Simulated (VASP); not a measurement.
A run of VASP 6.6.1 is set up as follows.

Contents of INCAR:

```
  PREC = Accurate
  ENCUT = 520
  EDIFF = 1E-7
  ISMEAR = 1
  SIGMA = 0.0858
  LREAL = F
  LASPH = T
  NELM = 100
  ALGO = Normal
  ISIF = 2
  LWAVE = F
  LCHARG = F
  GGA = PE
  NBANDS = 48
```

KPOINTS

```
Automatic mesh
0
Gamma
  3 3 3
```

Contents of POSCAR:

```
SrBi2O6
1.0
    2.7451510000      4.7392460000     -0.0138100000
   -2.6994700000      4.7128720000     -0.0235490000
    0.0093870000     -0.0207890000      5.3014280000
Sr Bi O
1 2 6
Direct
    0.9968836809     -0.0021329744      0.9800645664
    0.3273064805      0.3404406381      0.5146028842
    0.6542749899      0.6596547915      0.4929878795
    0.5881049419      0.3763095392      0.2013894073
    0.9917833265      0.6278945031      0.2510262924
    0.4041609242      1.0058063889      0.2595512373
   -0.0119764875      0.4109445103      0.7350211937
    0.3842794452      0.6834653012      0.7773488244
    0.6557298976     -0.0382797746      0.7334944810
```

Potentials or basis: VASP PAW PBE potentials, release 64 (Sr_sv, Bi_d, O).

Command:

```bash
$ cat potpaw_PBE.64/Sr_sv/POTCAR potpaw_PBE.64/Bi_d/POTCAR potpaw_PBE.64/O/POTCAR > POTCAR
$ mpirun -np 1 vasp_std > vasp.out
```

Q: Predict the band gap on the k mesh.

A: 0.63 eV, indirect (least direct gap 0.67 eV).

Q: What does it give for the pressure?

A: 7.4 GPa.

Q: What does it give for the largest force?

A: 3.697 eV/Å.

Stress tensor (GPa, compression positive):
```
12.06  1.83 -1.26
 1.83 11.96 -2.35
-1.26 -2.35 -1.83
```

Caveat: the k points lie up to 0.45 Å⁻¹ apart; spin-orbit coupling is left out, which moves the levels of the heavy elements; forces of over 1 eV/Å act on the atoms, so gaps and moduli don't describe the material at rest. PBE gaps usually lie below the measured ones, often by a third to a half.

Run time: the PBE single point behind this (9 atoms in its input) took 1.8 min of wall time on one MPI rank of Intel Xeon Platinum 8488C (Sapphire Rapids). The host was shared, so the time is rough.
